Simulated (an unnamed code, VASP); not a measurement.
**One calculation of Ge, two programs**

```
Ge
1.0
     3.84614    0.00000    0.00000
     0.00000    5.43927    0.00000
     0.00000    0.00000    4.15238
Ge
4
Direct
  0.00000 0.00000 0.00000
  0.50000 0.25000 0.00000
  0.50000 0.50000 0.50000
  0.00000 0.75000 0.50000
```

Alike in both runs: task single point; functional PBEsol; k mesh 6 × 4 × 4; occupations gaussian, width 0.1 eV; no spin polarisation.

|  | VASP | unnamed code |
| --- | --- | --- |
| version | VASP 6.6.1 | unnamed code |
| potentials or method | VASP PAW PBE potentials, release 64 (Ge_d) | scalar-relativistic, plane waves, PAW |
| plane-wave cutoff (eV) | 500 | 420 |
| valence electrons in the cell | 56 | 56 |

```csv
,VASP,unnamed code,unnamed code less VASP
gap on the k mesh at the Fermi level (eV),none,none,-
pressure (GPa),4.3,4.5,+0.16
"traceless stress, the component that is largest in VASP (GPa)",-7.04,-7.04,+0.008
rms of the force components (eV/Å),0.506,0.509,+0.0035
```

VASP's potentials were made for PBE, not for PBEsol, and the unnamed code warns of the same on its side. Atom by atom the forces differ by 0.004 eV/Å (rms over components). A gap of «none» marks a metal or a gap that the smearing closes. The unnamed code's warnings: structure snapped to symmetry.

The k mesh is coarse, so the values compare programs but aren't converged.

Time and hardware:

|  | VASP | unnamed code |
| --- | --- | --- |
| wall time | not given | 1.9 s |
| run on | 1 core | 4 threads |
| processor | virtual AMD Turin | Arm Neoverse V1 |
| launch command | `mpirun -np 1 vasp_std > vasp.out` | `dft run input.yaml --threads 4 --pin off --max-ram 10240MiB --backend cpu --events-out ev --progress --plain --runs-dir out` |

Each time is that of a single run on a shared host, so it is rough. A time includes anything else that the run computed. The unnamed code was a development build.
